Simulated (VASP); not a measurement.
# HfO2: single point with LDA

HfO2:

```xyz
12
Lattice="-2.5575 -2.5575 0.0000 2.5575 -2.5575 0.0000 0.0000 0.0000 9.9300" Properties=species:S:1:pos:R:3 pbc="T T T"
Hf    0.0000    0.0000    9.5906
Hf    0.0000   -2.5575    1.9181
Hf    0.0000    0.0000    4.4756
Hf    0.0000   -2.5575    7.0331
O    -1.2788   -1.2788    0.6394
O     1.2788   -1.2788    3.1969
O    -1.2788   -1.2788    5.7544
O     1.2788   -1.2788    8.3119
O    -1.2788   -1.2788    3.1969
O     1.2788   -1.2788    5.7544
O    -1.2788   -1.2788    8.3119
O     1.2788   -1.2788    0.6394
```

This cell differs from its parent crystal: the distance across one plane changed.

- Program: VASP 6.6.1
- Task: single point
- Functional: LDA
- Potentials or basis: VASP PAW LDA potentials, release 64 (Hf_pv, O)
- Cutoff: 520 eV
- k mesh: 6 × 6 × 3
- Occupations: gaussian, width 0.05 eV
- Spin: no spin polarisation

```
Pressure               : -10.8 GPa
Largest force          : 5.006 eV/Å
Band gap on the k mesh : 2.34 eV
```

Forces in eV/Å, atoms in the order of the input:
```
Hf   0.000  0.000 -5.006
Hf   0.000  0.000  1.657
Hf   0.000  0.000  1.189
Hf   0.000  0.000  0.892
O    0.000  0.000  3.416
O    0.000  0.000 -0.482
O    0.000  0.000 -0.589
O    0.000  0.000 -1.711
O    0.000  0.000 -0.482
O    0.000  0.000 -0.589
O    0.000  0.000 -1.711
O    0.000  0.000  3.416
```

Stress tensor (GPa, compression positive):
```
-15.04   0.00   0.00
  0.00 -15.04   0.00
  0.00   0.00  -2.18
```

Levels at points of the mesh, in eV from the valence-band top:
| k point | band 40 | band 41 | band 42 | band 43 | band 44 | band 45 | band 46 | band 47 | band 48 | band 49 |
| --- | --- | --- | --- | --- | --- | --- | --- | --- | --- | --- |
| (0.00, 0.00, 0.00) | -0.97 | -0.64 | -0.48 | -0.48 | -0.01 | 2.72 | 2.76 | 3.34 | 3.83 | 4.05 |
| (0.50, 0.00, 0.00) | -2.08 | -2.00 | -1.98 | -0.71 | -0.66 | 3.17 | 3.42 | 3.59 | 3.96 | 4.07 |
| (0.50, 0.50, 0.00) | -1.36 | -1.13 | -0.52 | -0.11 | 0.00 | 2.34 | 3.20 | 4.10 | 4.13 | 4.64 |

It took 87 s on 1 thread of Intel(R) Xeon(R) 6975P-C (Granite Rapids), on a shared host, peak memory 0.26 GiB.

Caveat: the cell differs from its parent crystal (the distance across one plane changed); the stress differs along the axes, from -15 to -2 GPa; spin-orbit coupling is left out, which moves the levels of the heavy elements; forces of over 1 eV/Å act on the atoms, so gaps and moduli don't describe the material at rest. A k mesh can miss the band edges.
